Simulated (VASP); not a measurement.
# MnO (P6_3mc) in VASP: a series of runs, part 2 of 2

VASP 6.6.1. The steps go on from the part before.

### Step 4. Single point, r2SCAN+U, collinear spin, ferromagnetic start (14.03 Å³/atom)

This run uses another cell than the first one, of 14.03 Å³/atom.

The input, POSCAR:

```
MnO
1.0
    3.4593801956      0.0000000000      0.0000000000
   -1.7296900978      2.9959111308      0.0000000000
    0.0000000000      0.0000000000      5.4139867398
Mn O
2 2
Direct
    0.3333333333      0.6666666667     -0.0011106362
    0.6666666667      0.3333333333      0.4988893638
    0.3333333333      0.6666666667      0.3875406362
    0.6666666667      0.3333333333      0.8875406362
```

The input, INCAR.step1:

```
SYSTEM = MnO
ALGO     = Normal         ! electronic algorithm
EDIFF    = 1E-4           ! SCF threshold, eV
ENCUT    = 520            ! plane-wave cutoff, eV
GGA      = PE             ! functional
ISMEAR   = 0              ! smearing method
ISPIN    = 2              ! spin polarisation
LASPH    = .TRUE.         ! aspherical terms in the spheres
LCHARG   = .FALSE.        ! write CHGCAR
LDAU     = .TRUE.         ! DFT+U
LDAUJ    = 0 0          
LDAUL    = 2 -1           ! shell
LDAUTYPE = 2            
LDAUU    = 1.9 0          ! U, eV
LMAXMIX  = 4              ! l up to which the mixer works
LREAL    = .FALSE.        ! projectors in reciprocal space
LWAVE    = .TRUE.         ! write WAVECAR
MAGMOM   = 4.54 4.54 0.17 0.17 ! initial moments
NBANDS   = 31             ! bands
NELM     = 150            ! most SCF steps
PREC     = Accurate       ! precision mode
SIGMA    = 0.05           ! smearing width, eV
```

The input, INCAR.step2:

```
SYSTEM = MnO
ALGO     = Normal         ! electronic algorithm
EDIFF    = 1E-6           ! SCF threshold, eV
ENCUT    = 520            ! plane-wave cutoff, eV
ISIF     = 2              ! what is computed and relaxed
ISMEAR   = 0              ! smearing method
ISPIN    = 2              ! spin polarisation
ISTART   = 1            
LASPH    = .TRUE.         ! aspherical terms in the spheres
LCHARG   = .FALSE.        ! write CHGCAR
LDAU     = .TRUE.         ! DFT+U
LDAUJ    = 0 0          
LDAUL    = 2 -1           ! shell
LDAUPRINT= 1            
LDAUTYPE = 2            
LDAUU    = 1.9 0          ! U, eV
LMAXMIX  = 4              ! l up to which the mixer works
LMIXTAU  = .TRUE.       
LORBIT   = 11             ! projections on sites
LREAL    = .FALSE.        ! projectors in reciprocal space
LWAVE    = .FALSE.        ! write WAVECAR
MAGMOM   = 4.54 4.54 0.17 0.17 ! initial moments
METAGGA  = R2SCAN         ! meta-GGA
NBANDS   = 31             ! bands
NELM     = 150            ! most SCF steps
PREC     = Accurate       ! precision mode
SIGMA    = 0.05           ! smearing width, eV
```

The input, KPOINTS:

```
k-points
0
G
  8 8 4
  0 0 0
```

Potentials or basis: VASP PAW PBE potentials, release 64 (Mn_pv, O).

The run is started by

```sh
cat potpaw_PBE.64/Mn_pv/POTCAR potpaw_PBE.64/O/POTCAR > POTCAR
cp INCAR.step1 INCAR
mpirun -np 1 vasp_std > vasp.out
cp INCAR.step2 INCAR
mpirun -np 1 vasp_std > vasp.out
```

OUTCAR:

```text
SYSTEM = MnO
   EDIFF = 1E-6
   ENCUT = 520
   ISIF = 2
   ISMEAR = 0
   ISPIN = 2
   ISTART = 1
   LASPH = .TRUE.
   LORBIT = 11
   LREAL = .FALSE.
   METAGGA = R2SCAN
   NELM = 150
   PREC = Accurate

 ion  position               nearest neighbor table
   1  0.333  0.667  0.999-   4 2.09   4 2.09   4 2.09   3 2.10
   2  0.667  0.333  0.499-   3 2.09   3 2.09   3 2.09   4 2.10
   3  0.333  0.667  0.388-   2 2.09   2 2.09   2 2.09   1 2.10
   4  0.667  0.333  0.888-   1 2.09   1 2.09   1 2.09   2 2.10

  LATTYP: Found a hexagonal cell.
 ALAT       =     3.4593801956
[... 1934 lines left out ...]
  volume of cell :       56.11
      direct lattice vectors                 reciprocal lattice vectors
     3.459380196  0.000000000  0.000000000     0.289069123  0.166894136  0.000000000
    -1.729690098  2.995911131  0.000000000     0.000000000  0.333788272  0.000000000
     0.000000000  0.000000000  5.413986740     0.000000000  0.000000000  0.184706769

 POSITION                                       TOTAL-FORCE (eV/Angst)
 -----------------------------------------------------------------------------------
     -0.00000      1.99727      5.40797        -0.000000     -0.000000      0.004488
      1.72969      0.99864      2.70098         0.000000     -0.000000      0.004488
     -0.00000      1.99727      2.09814        -0.000000     -0.000000     -0.004488
      1.72969      0.99864      4.80513        -0.000000      0.000000     -0.004488
 -----------------------------------------------------------------------------------
    total drift:                               -0.000000      0.000000      0.022770

  FREE ENERGIE OF THE ION-ELECTRON SYSTEM (eV)
  ---------------------------------------------------
  free  energy   TOTEN  =       -47.8748183801 eV

  energy  without entropy=      -47.8747059041  energy(sigma->0) =      -47.87476214

 total charge

# of ion       s       p       d       tot
------------------------------------------
    1        0.232   6.197   4.927  11.357
    2        0.232   6.197   4.927  11.357
    3        1.554   3.479   0.000   5.033
    4        1.554   3.479   0.000   5.033
--------------------------------------------------
tot          3.573  19.353   9.854  32.780

 magnetization (x)

# of ion       s       p       d       tot
------------------------------------------
    1        0.032   0.049   4.499   4.580
    2        0.032   0.049   4.499   4.580
    3        0.017   0.117   0.000   0.134
    4        0.017   0.117   0.000   0.134
--------------------------------------------------
tot          0.099   0.331   8.998   9.428
```

OSZICAR.step1:

```text
N       E                     dE             d eps       ncg     rms          rms(c)
DAV:   1     0.454789620529E+03    0.45479E+03   -0.21449E+04  3728   0.143E+03
DAV:   2     0.205195342067E+01   -0.45274E+03   -0.42076E+03  3860   0.432E+02
DAV:   3    -0.353895708370E+02   -0.37442E+02   -0.36805E+02  4218   0.133E+02
DAV:   4    -0.359747089232E+02   -0.58514E+00   -0.58448E+00  3902   0.178E+01
DAV:   5    -0.359810434600E+02   -0.63345E-02   -0.63344E-02  4329   0.193E+00    0.204E+01
DAV:   6    -0.317502752393E+02    0.42308E+01   -0.26235E+01  4578   0.458E+01    0.190E+01
DAV:   7    -0.318397938836E+02   -0.89519E-01   -0.28711E+00  3736   0.196E+01    0.116E+01
DAV:   8    -0.318323604153E+02    0.74335E-02   -0.50406E-01  4049   0.448E+00    0.695E+00
DAV:   9    -0.318170599821E+02    0.15300E-01   -0.69789E-02  3874   0.246E+00    0.109E+00
DAV:  10    -0.318192734419E+02   -0.22135E-02   -0.13250E-02  3853   0.989E-01    0.204E-01
DAV:  11    -0.318197939621E+02   -0.52052E-03   -0.69203E-04  3879   0.208E-01    0.122E-01
DAV:  12    -0.318199995746E+02   -0.20561E-03   -0.90536E-05  2891   0.775E-02    0.416E-02
DAV:  13    -0.318200887421E+02   -0.89168E-04   -0.57565E-05  2846   0.462E-02
   1 F= -.31820089E+02 E0= -.31820032E+02  d E =-.113051E-03  mag=     9.9999
```

It took 2.9 min on 1 thread of Intel Xeon 6975P-C (Granite Rapids), shared host; peak memory 0.25 GiB.

What came out:

- Free energy: -47.8748 eV
- Pressure: -1.9 GPa
- Largest force: 0.004 eV/Å
- Band gap on the k mesh: zero (filled and empty bands touch)
- Net moment: 10.00 μB per cell
- Site moments: Mn +4.58; O +0.13 μB
- Valence electrons inside the program's atomic spheres: Mn 11.36; O 5.03

Forces in eV/Å, atoms in the order of the input:
```
Mn   0.000  0.000  0.004
Mn   0.000  0.000  0.004
O    0.000  0.000 -0.004
O    0.000  0.000 -0.004
```

Stress tensor (GPa, compression positive):
```
-1.81  0.00  0.00
 0.00 -1.81  0.00
 0.00  0.00 -2.10
```

Eigenvalues of the final occupation matrices:
| site | spin | trace | eigenvalues |
| --- | --- | --- | --- |
| site 1 d | 1 | 4.73 | 0.94 0.94 0.95 0.95 0.95 |
| site 1 d | 2 | 0.22 | 0.02 0.02 0.06 0.06 0.06 |
| site 2 d | 1 | 4.73 | 0.94 0.94 0.95 0.95 0.95 |
| site 2 d | 2 | 0.22 | 0.02 0.02 0.06 0.06 0.06 |

Caveat: the PAW data sets were made with another functional, which shifts forces and pressure a little; the run started ferromagnetic, and an antiferromagnetic order may lie lower in energy.

### Step 5. Single point, r2SCAN+U, collinear spin, ferromagnetic start (14.30 Å³/atom)

This run uses another cell than the first one, of 14.30 Å³/atom.

The input, POSCAR:

```
MnO
1.0
    3.4764542985      0.0000000000      0.0000000000
   -1.7382271492      3.0106977376      0.0000000000
    0.0000000000      0.0000000000      5.4660537239
Mn O
2 2
Direct
    0.3333333333      0.6666666667     -0.0002466192
    0.6666666667      0.3333333333      0.4997533808
    0.3333333333      0.6666666667      0.3866766192
    0.6666666667      0.3333333333      0.8866766192
```

The input, INCAR.step1:

```
  ALGO = Normal
  EDIFF = 1E-4
  ENCUT = 520
  GGA = PE
  ISMEAR = 0
  ISPIN = 2
  LASPH = T
  LCHARG = F
  LDAU = T
  LDAUJ = 0 0
  LDAUL = 2 -1
  LDAUTYPE = 2
  LDAUU = 1.9 0
  LMAXMIX = 4
  LREAL = F
  LWAVE = T
  MAGMOM = 4.57 4.57 0.16 0.16
  NBANDS = 31
  NELM = 150
  PREC = Accurate
  SIGMA = 0.05
```

The input, INCAR.step2:

```
  ALGO = Normal
  EDIFF = 1E-6
  ENCUT = 520
  ISIF = 2
  ISMEAR = 0
  ISPIN = 2
  ISTART = 1
  LASPH = T
  LCHARG = T
  LDAU = T
  LDAUJ = 0 0
  LDAUL = 2 -1
  LDAUPRINT = 1
  LDAUTYPE = 2
  LDAUU = 1.9 0
  LELF = T
  LMAXMIX = 4
  LMIXTAU = T
  LORBIT = 11
  LREAL = F
  LVHAR = T
  LWAVE = F
  MAGMOM = 4.57 4.57 0.16 0.16
  METAGGA = R2SCAN
  NBANDS = 31
  NELM = 150
  PREC = Accurate
  SIGMA = 0.05
```

The input, KPOINTS:

```
k-points
0
Gamma
  8 8 4
```

The run is started by

```sh
cat potpaw_PBE.64/Mn_pv/POTCAR potpaw_PBE.64/O/POTCAR > POTCAR
cp INCAR.step1 INCAR
mpirun -np 1 vasp_std > vasp.out
cp INCAR.step2 INCAR
mpirun -np 1 vasp_std > vasp.out
```

Wall time 3 min (1 thread of Intel Xeon 6975P-C (Granite Rapids), shared host); peak memory 0.26 GiB.

Results (log left out):

```
Free energy                                           : -47.8541 eV
Pressure                                              : -4.0 GPa
Band gap on the k mesh                                : zero (filled and empty bands touch)
Net moment                                            : 10.00 μB per cell
Site moments                                          : Mn +4.58; O +0.13 μB
Valence electrons inside the program's atomic spheres : Mn 11.34; O 5.02
```

Stress tensor (GPa, compression positive):
```
-3.95  0.00  0.00
 0.00 -3.95  0.00
 0.00  0.00 -4.12
```

Levels at points of the mesh, in eV from the Fermi level:
Spin up:
```tsv
k point	band 20	band 21	band 22	band 23	band 24	band 25	band 26	band 27	band 28	band 29
(0.00, 0.00, 0.00)	-0.76	-0.76	-0.50	-0.30	0.00	0.00	4.57	6.43	12.12	12.12
(0.50, 0.00, 0.00)	-2.71	-2.26	-2.15	-1.02	-0.97	4.82	5.22	6.72	8.21	9.64
(0.00, 0.00, 0.50)	-1.61	-0.38	-0.38	-0.38	-0.38	2.05	2.05	9.32	9.32	12.25
(0.50, 0.00, 0.50)	-2.75	-1.47	-1.47	-1.26	-1.26	4.74	4.74	7.06	7.06	10.82
```
Spin down:
| k point | band 11 | band 12 | band 13 | band 14 | band 15 | band 16 | band 17 | band 18 |
| --- | --- | --- | --- | --- | --- | --- | --- | --- |
| (0.00, 0.00, 0.00) | -3.77 | -3.75 | -3.75 | -3.50 | 0.99 | 3.71 | 3.71 | 3.96 |
| (0.50, 0.00, 0.00) | -4.19 | -3.76 | -3.62 | -3.60 | 2.53 | 3.21 | 3.43 | 4.07 |
| (0.00, 0.00, 0.50) | -3.77 | -3.77 | -3.77 | -3.77 | 3.04 | 3.04 | 4.23 | 4.23 |
| (0.50, 0.00, 0.50) | -3.69 | -3.69 | -3.68 | -3.68 | 3.13 | 3.13 | 4.13 | 4.13 |

Eigenvalues of the final occupation matrices:
```csv
site,spin,trace,eigenvalues
site 1 d,1,4.73,0.94 0.94 0.95 0.95 0.95
site 1 d,2,0.21,0.02 0.02 0.06 0.06 0.06
site 2 d,1,4.73,0.94 0.94 0.95 0.95 0.95
site 2 d,2,0.21,0.02 0.02 0.06 0.06 0.06
```

Caveat: the cell stands under tension; the PAW data sets were made with another functional, which shifts forces and pressure a little; the run started ferromagnetic, and an antiferromagnetic order may lie lower in energy. The state reached can hang on the start; a lower one may exist.

### Step 6. Overview

```tsv
task	cell	cutoff (eV)	gap on the mesh (eV)	pressure (GPa)	moment (μB)
relaxation of shape and atoms at fixed volume	relaxed from a = 3.454, b = 3.454, c = 5.346 Å, angles 90.0, 90.0, 120.0°, 4 atoms, atomic positions A	660	none	-0.5	10.00
single point	a = 3.449, b = 3.449, c = 5.339 Å, angles 90.0, 90.0, 120.0°, 4 atoms, atomic positions A	520	none	0.3	10.00
single point	a = 3.459, b = 3.459, c = 5.414 Å, angles 90.0, 90.0, 120.0°, 4 atoms, atomic positions B	520	none	-1.9	10.00
single point	a = 3.476, b = 3.476, c = 5.466 Å, angles 90.0, 90.0, 120.0°, 4 atoms, atomic positions C	520	none	-4.0	10.00
```

Alike in all rows: level r2SCAN+U; potentials or basis VASP PAW PBE potentials, release 64 (Mn_pv, O); spin collinear, ferromagnetic start; Mn d U = 1.9 eV; k mesh 8 × 8 × 4; smearing gaussian 0.05 eV.

Caveats: the PAW data sets were made with another functional, which shifts forces and pressure a little; the run started ferromagnetic, and an antiferromagnetic order may lie lower in energy; the cell stands under tension (at least some runs).

Absolute energies hang on the potentials; compare differences alone.
